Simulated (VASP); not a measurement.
Al: relaxation of the atoms with PBE

Al, a slab with vacuum:

```
Al
1.0
    17.14645    0.00000    0.00000
     0.00000    2.85774    0.00000
     0.00000    0.00000   20.08291
Al
27
Direct
  0.00000 0.00000 0.07469
  0.08333 0.50000 0.17531
  0.16667 0.00000 0.07469
  0.25000 0.50000 0.17531
  0.33333 0.00000 0.07469
  0.41667 0.50000 0.17531
  0.50000 0.00000 0.07469
  0.58333 0.50000 0.17531
  0.66667 0.00000 0.07469
  0.75000 0.50000 0.17531
  0.83333 0.00000 0.07469
  0.91667 0.50000 0.17531
  0.00000 0.00000 0.27593
  0.08333 0.50000 0.37655
  0.16667 0.00000 0.27593
  0.25000 0.50000 0.37655
  0.33333 0.00000 0.27593
  0.41667 0.50000 0.37655
  0.50000 0.00000 0.27593
  0.58333 0.50000 0.37655
  0.66667 0.00000 0.27593
  0.75000 0.50000 0.37655
  0.83333 0.00000 0.27593
  0.91667 0.50000 0.37655
  0.00000 0.00000 0.47717
  0.16667 0.00000 0.47717
  0.33333 0.00000 0.47717
```

| Property | Result |
| --- | --- |
| Program | VASP 6.6.1 |
| Task | relaxation of the atoms |
| Functional | PBE |
| Potentials or basis | VASP PAW PBE potentials, release 64 (Al) |
| Cutoff | 520 eV |
| k mesh | 2 × 12 × 1 |
| Occupations | gaussian, width 0.1 eV |
| Spin | no spin polarisation |
| Dipole correction | yes |
| Atoms held fixed (from 0) | [0, 1, 2, 3, 4, 5, 6, 7, 8, 9, 10, 11] |
| Further INCAR settings | LREAL = Auto; ALGO = Normal; EDIFF = 1e-06; IBRION = 2; EDIFFG = -0.02; NSW = 65 |

The energy gained by relaxing is 1.8 meV/atom. The ionic steps are 9. The band gap on the k mesh is zero (an odd number of electrons rules out a gap without spin polarisation).

Step by step:
| step | energy change (eV) | largest force on free atoms (eV/Å) | pressure (GPa) |
| --- | --- | --- | --- |
| 1 | 0.0000 | 0.2277 | -0.94 |
| 2 | -0.0128 | 0.1770 | -0.96 |
| 3 | -0.0295 | 0.1590 | -0.99 |
| 4 | -0.0355 | 0.1067 | -1.00 |
| 5 | -0.0437 | 0.0826 | -1.00 |
| 6 | -0.0471 | 0.0448 | -1.00 |
| 7 | -0.0483 | 0.0402 | -1.00 |
| 8 | -0.0490 | 0.0216 | -1.00 |
| 9 | -0.0490 | 0.0185 | -0.99 |

Final structure:
```xyz
27
Lattice="17.1464 0.0000 0.0000 0.0000 2.8577 0.0000 0.0000 0.0000 20.0829" Properties=species:S:1:pos:R:3 pbc="T T T"
Al    0.0000    0.0000    1.5000
Al    1.4289    1.4289    3.5207
Al    2.8577    0.0000    1.5000
Al    4.2866    1.4289    3.5207
Al    5.7155    0.0000    1.5000
Al    7.1444    1.4289    3.5207
Al    8.5732    0.0000    1.5000
Al   10.0021    1.4289    3.5207
Al   11.4310    0.0000    1.5000
Al   12.8598    1.4289    3.5207
Al   14.2887    0.0000    1.5000
Al   15.7176    1.4289    3.5207
Al   17.1449    0.0000    5.5576
Al    1.4614    1.4289    7.5090
Al    2.8577    0.0000    5.4978
Al    4.2541    1.4289    7.5090
Al    5.7171    0.0000    5.5576
Al    7.1686    1.4289    7.6628
Al    8.5604    0.0000    5.5386
Al    9.9971    1.4289    7.5705
Al   11.4310    0.0000    5.5236
Al   12.8648    1.4289    7.5705
Al   14.3015    0.0000    5.5386
Al   15.6933    1.4289    7.6628
Al    0.0895    0.0000    9.5834
Al    2.8577    0.0000    9.6281
Al    5.6260    0.0000    9.5834
```

Levels at points of the mesh, in eV from the Fermi level:
```csv
k point,band 36,band 37,band 38,band 39,band 40,band 41,band 42,band 43,band 44,band 45
"(0.00, 0.00, 0.00)",-1.42,-1.10,-0.48,-0.26,-0.05,0.27,0.32,1.01,1.18,1.26
"(0.50, 0.00, 0.00)",-0.90,-0.82,-0.81,-0.74,-0.50,0.16,0.38,0.68,0.86,1.22
"(0.00, 0.50, 0.00)",-1.12,-1.11,-1.10,-0.69,-0.57,-0.25,-0.18,0.04,0.09,0.15
"(0.50, 0.50, 0.00)",-0.97,-0.92,-0.72,-0.41,-0.16,-0.09,-0.06,-0.05,-0.02,0.18
```

Run time: 22 min on 4 MPI ranks on Intel(R) Xeon(R) 6975P-C (Granite Rapids), with other jobs on the host, peak memory 1.3 GiB a rank.
